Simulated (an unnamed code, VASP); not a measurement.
# Si in VASP and in the unnamed code

The input INCAR:

```
SYSTEM = Si
ALGO = Normal
EDIFF = 1E-6
ENCUT = 520
ISIF = 2
ISMEAR = 0
LASPH = .True.
LCHARG = .False.
LREAL = .False.
LWAVE = .False.
NBANDS = 16
NELM = 60
PREC = Accurate
SIGMA = 0.03
```

File KPOINTS:

```
k-points
0
Gamma
  12 12 6
  0 0 0
```

File POSCAR:

```
Si
1.0
    3.8016851185      0.0000000000      0.0000000000
   -1.9008425593      3.2923558898      0.0000000000
    0.0000000000      0.0000000000      6.2886938331
Si
4
Direct
    0.3333333333      0.6666666667      0.0821179099
    0.6666666667      0.3333333333      0.5821179099
    0.3333333333      0.6666666667      0.4178820901
    0.6666666667      0.3333333333      0.9178820901
```

Input for the unnamed code:

```yaml
crystal:
  lattice:
    - [3.8016851185, 0.0, 0.0]
    - [-1.9008425593, 3.2923558898, 0.0]
    - [0.0, 0.0, 6.2886938331]
  atoms:
    - { symbol: Si, position: [0.3333333333, 0.6666666667, 0.0821179099] }
    - { symbol: Si, position: [0.6666666667, 0.3333333333, 0.5821179099] }
    - { symbol: Si, position: [0.3333333333, 0.6666666667, 0.4178820901] }
    - { symbol: Si, position: [0.6666666667, 0.3333333333, 0.9178820901] }
basis:
  ecutwfc: 420
kpoints:
  mp_grid: { grid: [12, 12, 6] }
hamiltonian:
  xc: lda
  pseudopotentials: { kind: paw, paw: { folder: soft_1 } }
scf:
  occupations: { method: gaussian, width: 0.03 }
output:
  forces: true
  stress: true
  eigenvalues: true
```

Alike in both runs: task single point; functional LDA; k mesh 12 × 12 × 6; occupations gaussian, width 0.03 eV; no spin polarisation.

```csv
,VASP,unnamed code
version,VASP 6.6.1,unnamed code
potentials or method,"VASP PAW LDA potentials, release 64 (Si), cutoff 520 eV","scalar-relativistic, plane waves, PAW"
valence electrons in the cell,16,16
```

```csv
,VASP,unnamed code,unnamed code less VASP
gap on the k mesh at the Fermi level (eV),none,none,-
pressure (GPa),2.3,2.3,-0.03
"traceless stress, the component that is largest in VASP (GPa)",14.95,14.98,+0.025
rms of the force components (eV/Å),2.507,2.512,+0.0057
```

LDA's correlation is that of Perdew and Zunger in VASP and of Perdew and Wang (1992) in the unnamed code. Atom by atom the forces differ by 0.006 eV/Å (rms over components). A gap of «none» marks a metal or a gap that the smearing closes.

How long it took:

- unnamed code: 3.9 s of wall time on 2 threads of an Arm Neoverse N1, started by `dft run input.yaml --threads 2 --pin off --max-ram 4096MiB --backend cpu --events-out ev --progress --plain --runs-dir out`.

Each run was timed once on a host shared with other jobs, which can slow it. A time includes anything else that the run computed. The unnamed code was a development build.
